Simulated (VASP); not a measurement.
Set up this calculation in VASP 6.6.1, as the native input.

```
Task                   : relaxation of cell and atoms
Functional             : PBE
Potentials or basis    : VASP PAW PBE potentials, release 64 (Mg, Zr_sv, N)
Cutoff                 : 600 eV
k mesh                 : 6 × 4 × 4
Occupations            : gaussian, width 0.2 eV
Spin                   : no spin polarisation
Dipole correction      : no
Further INCAR settings : ALGO = Normal; EDIFF = 1e-06; IBRION = 2; EDIFFG = -0.025; NSW = 80; ISIF = 3
```

The structure of MgZr2N lies in POSCAR:

```
MgZr2N
1.0
    1.6013621318     -2.7832136877      0.0344662971
   -4.8513547455     -2.8105040822     -0.0304212569
   -0.0782569566      0.0508148566     -7.9492777864
Mg Zr N
2 4 2
Direct
    0.4798186668      0.4833864730      0.5006581424
    0.0450593032      0.9803021074      0.4787064333
    0.4158457144      0.8507028613      0.8539632861
    1.0165299719      0.3477185448      0.8376510446
   -0.0224695123      0.6744649333      0.1733054685
    0.5762980175      0.1428008853      0.1538267946
    0.4740484845      0.5280146540      1.0193313128
    0.0148693539     -0.0073904591     -0.0174424823
```

These files were run (other wordings do the same):

INCAR

```
SYSTEM = MgZr2N
ALGO = Normal
EDIFF = 1E-6
EDIFFG = -0.025
ENCUT = 600
GGA = PE
IBRION = 2
ISIF = 3
ISMEAR = 0
LASPH = .TRUE.
LCHARG = .FALSE.
LREAL = .FALSE.
LWAVE = .FALSE.
NELM = 60
NSW = 80
PREC = Accurate
SIGMA = 0.2
```

KPOINTS

```
k-points
0
G
  6 4 4
  0 0 0
```

Potentials or basis: VASP PAW PBE potentials, release 64 (Mg, Zr_sv, N).

Launch:

```sh
$ cat potpaw_PBE.64/Mg/POTCAR potpaw_PBE.64/Zr_sv/POTCAR potpaw_PBE.64/N/POTCAR > POTCAR
$ mpirun -np 1 vasp_std > vasp.out
```

It gave:

```json
{
  "Relaxed volume": "18.01 Å³/atom",
  "Relaxed cell": "a = 3.260 Å, b = 5.635 Å, c = 7.843 Å, α = 89.73°, β = 90.70°, γ = 90.35°",
  "Space group after relaxing (to 0.1 Å)": "C2/m (No. 12)",
  "Energy gained by relaxing": "228.7 meV/atom",
  "Ionic steps": "26",
  "Pressure after relaxing": "-0.1 GPa",
  "Largest force after relaxing": "0.018 eV/Å",
  "Band gap on the k mesh": "zero (bands 31 and 32 overlap by 0.85 eV)"
}
```

It took 48 min on 1 thread of Intel(R) Xeon(R) 6975P-C (Granite Rapids), with other jobs on the host, peak memory 0.52 GiB.
